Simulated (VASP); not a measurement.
A run of VASP 6.6.1:

The input POSCAR:

```
In2O3
1.0
   -5.1442825100      5.1442825100      5.1442825100
    5.1442825100     -5.1442825100      5.1442825100
    5.1442825100      5.1442825100     -5.1442825100
In O
16 24
Direct
    0.2839120500      0.5339120500      0.7500000000
    0.7160879500      0.4660879500      0.2500000000
    0.0000000000      0.5000000000      0.0000000000
    0.0000000000      0.0000000000      0.5000000000
    0.7500000000      0.2839120500      0.5339120500
    0.2500000000      0.7160879500      0.4660879500
    0.7839120500      0.0339120500      0.7500000000
    0.2160879500      0.9660879500      0.2500000000
    0.5339120500      0.7500000000      0.2839120500
    0.7500000000      0.7839120500      0.0339120500
    0.5000000000      0.0000000000      0.0000000000
    0.5000000000      0.5000000000      0.5000000000
    0.2500000000      0.2160879500      0.9660879500
    0.4660879500      0.2500000000      0.7160879500
    0.9660879500      0.2500000000      0.2160879500
    0.0339120500      0.7500000000      0.7839120500
    0.5369998975      0.7721351775      0.5442245950
    0.7721351775      0.5442245950      0.5369998975
    0.5072246975      0.2351352800      0.9630001025
    0.7720894175      0.7278648225      0.2648647200
    0.2278648225      0.4557754050      0.4630001025
    0.2720894175      0.0072246975      0.0442245950
    0.4557754050      0.4630001025      0.2278648225
    0.9557754050      0.7279105825      0.9927753025
    0.7351352800      0.2279105825      0.2721351775
    0.9630001025      0.5072246975      0.2351352800
    0.2351352800      0.9630001025      0.5072246975
    0.0442245950      0.2720894175      0.0072246975
    0.0369998975      0.4927753025      0.7648647200
    0.7279105825      0.9927753025      0.9557754050
    0.2721351775      0.7351352800      0.2279105825
    0.9927753025      0.9557754050      0.7279105825
    0.7278648225      0.2648647200      0.7720894175
    0.2648647200      0.7720894175      0.7278648225
    0.2279105825      0.2721351775      0.7351352800
    0.4927753025      0.7648647200      0.0369998975
    0.0072246975      0.0442245950      0.2720894175
    0.7648647200      0.0369998975      0.4927753025
    0.5442245950      0.5369998975      0.7721351775
    0.4630001025      0.2278648225      0.4557754050
```

INCAR.step1

```
PREC = Accurate ; ENCUT = 660
ISMEAR = -1 ; SIGMA = 0.01
LREAL = Auto ; LASPH = True
NELM = 120 ; NBANDS = 202
GGA = PE ; ALGO = Normal
EDIFF = 1E-5 ; LWAVE = True
LCHARG = False ; GGA_COMPAT = False
```

The input INCAR.step2:

```
PREC = Accurate ; ENCUT = 660
EDIFF = 1E-6 ; ISMEAR = -1
SIGMA = 0.01 ; LREAL = Auto
LASPH = True ; NELM = 120
ALGO = Normal ; ISIF = 2
LWAVE = False ; LCHARG = True
METAGGA = R2SCAN ; LMIXTAU = True
LELF = True ; LVHAR = True
NBANDS = 202 ; ISTART = 1
GGA_COMPAT = False
```

File KPOINTS:

```
Automatic mesh
0
Gamma
  1 1 1
  0.25 0.25 0.25
```

Potentials or basis: VASP PAW PBE potentials, release 64 (In_d, O).

Run with:

```console
$ cat potpaw_PBE.64/In_d/POTCAR potpaw_PBE.64/O/POTCAR > POTCAR
$ cp INCAR.step1 INCAR
$ mpirun -np 1 vasp_std > vasp.out
$ cp INCAR.step2 INCAR
$ mpirun -np 1 vasp_std > vasp.out
```

Hardware: 1 thread of Oxide Virtual Turin-like Processor, with other jobs on the host.

Task: Estimate the wall time of this run.

Result: It took 39 min on 1 thread of Oxide Virtual Turin-like Processor (shared host), peak memory 1.1 GiB. Counts: k points 1.
